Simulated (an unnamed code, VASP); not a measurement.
## One calculation of AlN, two programs

File INCAR:

```
SYSTEM = AlN
PREC     = Accurate       ! precision mode
ENCUT    = 600            ! plane-wave cutoff, eV
EDIFF    = 1E-6           ! SCF threshold, eV
ISMEAR   = 0              ! smearing method
SIGMA    = 0.02           ! smearing width, eV
LREAL    = .False.        ! projectors in reciprocal space
LASPH    = .True.         ! aspherical terms in the spheres
NELM     = 200            ! most SCF steps
ALGO     = Normal         ! electronic algorithm
ISIF     = 2              ! what is computed and relaxed
LWAVE    = .False.        ! write WAVECAR
LCHARG   = .False.        ! write CHGCAR
LNONCOLLINEAR= .True.         ! non-collinear magnetism
MAGMOM   = 0 0 0 0 0 0 0 0 0 0 0 0 ! initial moments
LORBIT   = 11             ! projections on sites
LSORBIT  = .True.         ! spin-orbit coupling
GGA_COMPAT= .False.      
LORBMOM  = .True.       
GGA      = PE             ! functional
NBANDS   = 30             ! bands
```

Contents of KPOINTS:

```
Automatic mesh
0
Gamma
  9 9 6
  0 0 0
```

POSCAR

```
AlN
1.0
    3.1302330203      0.0000000000      0.0000000000
   -1.5651165101      2.7108613153      0.0000000000
    0.0000000000      0.0000000000      5.0179780826
Al N
2 2
Direct
    0.3333333333      0.6666666667     -0.0007712990
    0.6666666667      0.3333333333      0.4992287010
    0.3333333333      0.6666666667      0.3807712990
    0.6666666667      0.3333333333      0.8807712990
```

Input for the unnamed code:

```yaml
crystal:
  lattice:
    - [3.1302330203, 0.0, 0.0]
    - [-1.5651165101, 2.7108613153, 0.0]
    - [0.0, 0.0, 5.0179780826]
  atoms:
    - { symbol: Al, position: [0.3333333333, 0.6666666667, -0.000771299] }
    - { symbol: Al, position: [0.6666666667, 0.3333333333, 0.499228701] }
    - { symbol: "N", position: [0.3333333333, 0.6666666667, 0.380771299] }
    - { symbol: "N", position: [0.6666666667, 0.3333333333, 0.880771299] }
basis:
  ecutwfc: 420
kpoints:
  mp_grid: { grid: [9, 9, 6] }
  band_path:
    path:
      - [[0.0, 0.0, 0.0], [0.5, 0.0, 0.0], [0.33333333, 0.33333333, 0.0], [0.0, 0.0, 0.0], [0.0, 0.0, 0.5], [0.5, 0.0, 0.5], [0.33333333, 0.33333333, 0.5], [0.0, 0.0, 0.5]]
      - [[0.5, 0.0, 0.5], [0.5, 0.0, 0.0]]
      - [[0.33333333, 0.33333333, 0.5], [0.33333333, 0.33333333, 0.0]]
    npoints: 10
hamiltonian:
  xc: pbe
scf:
  occupations: { method: gaussian, width: 0.02 }
  n_extra_bands: 16
output:
  forces: true
  stress: true
  eigenvalues: true
  write_density: true
  write_potential: true
  elf: true
  volumetric_format: npy
magnetization:
  noncollinear: true
  spin_orbit: true
```

Alike in both runs: task single point; functional PBE; k mesh 9 × 9 × 6; occupations gaussian, width 0.02 eV; non-collinear spin, spin-orbit coupling.

```csv
,VASP,unnamed code
version,VASP 6.6.1,unnamed code
potentials or method,"VASP PAW PBE potentials, release 64 (Al, N)","plane waves, PAW"
plane-wave cutoff (eV),600,420
valence electrons in the cell,16,16
```

VASP gave:

| Item | Value |
| --- | --- |
| pressure (GPa) | -0.4 |

**Question.** What did the unnamed code give for the same quantities?

**Answer.** Pressure (GPa): 0.0.

The functional is the same, so the differences come from potentials, cutoffs and numerics.

Time and hardware:

|  | unnamed code | VASP |
| --- | --- | --- |
| wall time | 24 s | not given |
| run on | 1 thread | 1 core |
| processor | Intel Xeon at 2.7 GHz | virtual AMD Turin |
| launch command | `dft run input.yaml --threads 1 --pin off --max-ram 3072MiB --backend cpu --events-out ev --progress --plain --runs-dir out` | `mpirun -np 1 vasp_ncl > vasp.out` |

Each run was timed once on a host shared with other jobs, which can slow it. A time includes anything else that the run computed. The unnamed code was a development build. These times show the scale of the cost.
